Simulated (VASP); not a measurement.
LiMg, 2 atoms in the cell. Symmetry: P4/mmm, No. 123, tetragonal system. Conventional cell: a = 3.378 Å, b = 3.378 Å, c = 3.553 Å, α = 90.00°, β = 90.00°, γ = 90.00°. Within 3.9 Å of Li (site symmetry 4/mmm) lie 8 Mg at 2.98 Å and 6 Li at 3.38 to 3.55 Å. Mg (site symmetry 4/mmm) has 8 Li at 2.98 Å and 6 Mg at 3.38 to 3.55 Å within 3.9 Å. 

```yaml
Program: VASP 6.6.1
Task: single point
Functional: r2SCAN
Potentials_or_basis: VASP PAW PBE potentials, release 64 (Li_sv, Mg)
Cutoff: 830 eV
k_mesh: 3 × 3 × 3
Occupations: fermi-dirac, width 0.1 eV
Spin: no spin polarisation
Dipole_correction: no
Further_INCAR_settings: ALGO = Normal; EDIFF = 1e-06; NBANDS = 10
```

Potentials or basis: VASP PAW PBE potentials, release 64 (Li_sv, Mg).

Run with:

```sh
$ cat potpaw_PBE.64/Li_sv/POTCAR potpaw_PBE.64/Mg/POTCAR > POTCAR
$ cp INCAR.step1 INCAR
$ mpirun -np 1 vasp_std > vasp.out
$ cp INCAR.step2 INCAR
$ mpirun -np 1 vasp_std > vasp.out
```

Hardware: 1 thread of Intel Xeon 8481C (shared host).

Q: How long does it take, and how much memory?

A: It took 32 s on 1 thread of Intel Xeon 8481C, with other jobs on the host, peak memory 0.2 GiB. Counts: k points 6.
